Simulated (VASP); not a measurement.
A run of VASP 6.6.1:

File INCAR:

```
ALGO = Normal
EDIFF = 1E-6
ENCUT = 520
GGA = PS
ISIF = 2
ISMEAR = 0
LASPH = T
LCHARG = F
LREAL = F
LWAVE = F
NBANDS = 31
NELM = 80
PREC = Accurate
SIGMA = 0.05
```

The input KPOINTS:

```
k-points
0
Gamma
  12 12 12
```

File POSCAR:

```
C
1.0
    1.2158000000      0.7019424573     10.5913333333
   -1.2158000000      0.7019424573     10.5913333333
    0.0000000000     -1.4038849146     10.5913333333
C
10
Direct
    0.0248220069      0.0248220069      0.0248220069
    0.9751779931      0.9751779931      0.9751779931
    0.1086877374      0.1086877374      0.1086877374
    0.8913122626      0.8913122626      0.8913122626
    0.1583652898      0.1583652898      0.1583652898
    0.8416347102      0.8416347102      0.8416347102
    0.3748635523      0.3748635523      0.3748635523
    0.6251364477      0.6251364477      0.6251364477
    0.4253181912      0.4253181912      0.4253181912
    0.5746818088      0.5746818088      0.5746818088
```

Potentials or basis: VASP PAW PBE potentials, release 64 (C).

Launch:

```bash
$ cat potpaw_PBE.64/C/POTCAR > POTCAR
$ mpirun -np 1 vasp_std > vasp.out
```

Hardware: 1 thread of AMD EPYC 9R45 96-Core Processor (Zen 5) (shared host).

Problem. How long does it take, and how much memory?

Solution. Wall time 37 min on 1 thread of AMD EPYC 9R45 96-Core Processor (Zen 5), with other jobs on the host, peak memory 0.93 GiB. Counts: scf iterations 12, k points 189.
